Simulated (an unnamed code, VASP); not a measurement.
## Al3Ga2P5: VASP beside the unnamed code

```
CELL_PARAMETERS angstrom
0.02495 -3.84033 -0.09899
3.85003 -0.02495 -0.05735
-2.14014 2.28243 13.84380
ATOMIC_POSITIONS crystal
Al 0.19547 0.19966 0.39743
Al 0.83456 0.80043 0.59962
Al 0.99809 0.00674 0.00109
Ga 0.60609 0.58787 0.20801
Ga 0.39301 0.41888 0.79687
P 0.14117 0.64106 0.30050
P 0.75051 0.23247 0.49953
P 0.35891 0.84402 0.70154
P 0.93826 0.46760 0.89798
P 0.53393 0.05128 0.09743
```

Change from the starting cell: cell x1, atoms moved at random (sigma 0.05 Å) and cell strained at random (1.5 %), then relaxed without symmetry.

Alike in both runs: task relaxation of cell and atoms; functional PBE; k mesh 4 × 4 × 4; occupations gaussian, width 0.1 eV; no spin polarisation.

```csv
,VASP,unnamed code
version,VASP 6.6.1,unnamed code
potentials or method,"VASP PAW PBE potentials, release 64 (Al, Ga_d, P)","scalar-relativistic, plane waves, PAW"
plane-wave cutoff (eV),600,420
valence electrons in the cell,60,60
```

VASP gave:

* gap on the k mesh at the Fermi level, each at its own relaxed structure (eV): 1.61
* relaxed volume (Å³/atom): 20.90
* relaxed length of the cell vector where the two differ most in proportion (Å): 3.912

Question: Estimate the unnamed code's values.

Answer: gap on the k mesh at the Fermi level, each at its own relaxed structure (eV): 1.60; relaxed volume (Å³/atom): 20.92; relaxed length of the cell vector where the two differ most in proportion (Å): 3.914.

Time and hardware:

- unnamed code: 79 s of wall time on 4 threads of an Intel Xeon at 2.5 GHz (Skylake/Cascade Lake), started by `dft run input.yaml --threads 4 --pin off --max-ram 8192MiB --backend cpu --events-out ev --progress --plain --runs-dir out`.

Each time is that of a single run on a shared host, so it is rough. The unnamed code's time covers its whole relaxation, of 5 steps. The unnamed code was a development build.
